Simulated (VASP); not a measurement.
Input of a VASP 6.6.1 run:

The input INCAR:

```
SYSTEM = KLiBr2
  PREC = Accurate
  ENCUT = 520
  EDIFF = 1E-6
  ISMEAR = 0
  SIGMA = 0.01
  LREAL = .False.
  LASPH = .True.
  NELM = 100
  ALGO = Normal
  ISIF = 2
  LWAVE = .False.
  LCHARG = .False.
  GGA = PE
  NBANDS = 21
```

Contents of KPOINTS:

```
Automatic mesh
0
Gamma
  4 4 4
  0 0 0
```

POSCAR

```
KLiBr2
1.0
    2.1090867967      1.2176818298      7.1981407372
   -2.1090867967      1.2176818298      7.1981407372
    0.0000000000     -2.4353636596      7.1981407372
Li K Br
1 1 2
Direct
    1.0000000000      0.0000000000      0.0000000000
    0.5000000000      0.5000000000      0.5000000000
    0.2643297204      0.2643297204      0.2643297204
    0.7356702796      0.7356702796      0.7356702796
```

Potentials or basis: VASP PAW PBE potentials, release 64 (Li_sv, K_sv, Br).

Launch:

```sh
$ cat potpaw_PBE.64/Li_sv/POTCAR potpaw_PBE.64/K_sv/POTCAR potpaw_PBE.64/Br/POTCAR > POTCAR
$ mpirun -np 1 vasp_std > vasp.out
```

Q: What does it give for the band gap on the k mesh?

A: 4.42 eV.

Q: Estimate the largest force.

A: 0.054 eV/Å.

Forces on the atoms (eV/Å):
```
Li   0.000  0.000  0.000
K    0.000  0.000  0.000
Br   0.000  0.000  0.054
Br   0.000  0.000 -0.054
```

Caveat: the k points lie up to 0.44 Å⁻¹ apart. A k mesh can miss the band edges.

The PBE single point behind this (4 atoms in its input) took 50 s on one MPI rank of Intel Xeon 6975P-C (Granite Rapids). The host was shared with other jobs.
